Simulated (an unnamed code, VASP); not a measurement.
**PbF2 in VASP and in the unnamed code**

```
CELL_PARAMETERS angstrom
0.00000 2.96985 2.96985
2.96985 0.00000 2.96985
2.96985 2.96985 0.00000
ATOMIC_POSITIONS crystal
Pb 0.00000 0.00000 0.00000
F 0.21843 0.21843 0.28157
F 0.71843 0.71843 0.78157
```

Change from the starting cell: all F atoms moved +0.188 Å, as atom 2 towards its neighbour atom 3 (F) at 2.970 Å.

Alike in both runs: task single point; functional LDA; k mesh 8 × 8 × 8; occupations gaussian, width 0.05 eV; no spin polarisation.

|  | VASP | unnamed code |
| --- | --- | --- |
| version | VASP 6.6.1 | unnamed code |
| potentials or method | VASP PAW LDA potentials, release 64 (Pb_d, F) | scalar-relativistic, plane waves, PAW |
| plane-wave cutoff (eV) | 520 | 420 |
| valence electrons in the cell | 28 | 28 |

```csv
,VASP,unnamed code,unnamed code less VASP
gap on the k mesh at the Fermi level (eV),4.19,4.23,+0.042
least direct gap on the mesh (eV),4.41,4.45,+0.042
pressure (GPa),-4.1,-4.2,-0.01
"traceless stress, the component that is largest in VASP (GPa)",0.25,0.26,+0.014
rms of the force components (eV/Å),0.086,0.080,-0.0060
```

LDA's correlation is that of Perdew and Zunger in VASP and of Perdew and Wang (1992) in the unnamed code. Atom by atom the forces differ by 0.006 eV/Å (rms over components).

Spin-orbit coupling is off throughout.
